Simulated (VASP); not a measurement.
Runs of VASP 6.6.1 on KMgBr3. The structure is that of space group Pm-3m (No. 221), or close to it. The cells are those of the table. 

```csv
task,level,cell,k mesh,cutoff (eV),gap on the mesh (eV),pressure (GPa),relaxed volume (Å³/atom)
relaxation of cell and atoms,r2SCAN+rVV10,"relaxed from a = 5.270 Å, 5 atoms",4 × 4 × 4,600,3.63,0.0,29.17
single point,r2SCAN+rVV10,"a = 5.267 Å, 5 atoms",6 × 6 × 6,660,3.62,-0.1,-
single point,PBEsol,"a = 5.270 Å, 5 atoms",4 × 4 × 4,600,2.75,0.0,-
single point,r2SCAN+rVV10,"a = 5.267 Å, 5 atoms",4 × 4 × 4,520,3.62,-0.1,-
relaxation of cell and atoms,PBEsol,"relaxed from a = 5.110 Å, 5 atoms",4 × 4 × 4,600,2.75,0.0,(a)
```

Alike in all rows: potentials or basis VASP PAW PBE potentials, release 64 (K_sv, Mg, Br); no spin polarisation; smearing fermi-dirac 0.03 eV.

Task: Fill in the values left out.

Result: (a) 29.28.

Caveats: the PAW data sets were made with another functional, which shifts forces and pressure a little.

A k mesh can miss the band edges, and the runs leave out spin-orbit coupling on Br.

Run times: 5 timed runs behind this (inputs of 5 atoms) took 27 s to 5.3 min of wall time each (median 98 s), on one MPI rank of Intel Xeon 6975P-C (Granite Rapids) or Intel Xeon Platinum 8375C (Ice Lake). The hosts were shared with other jobs.
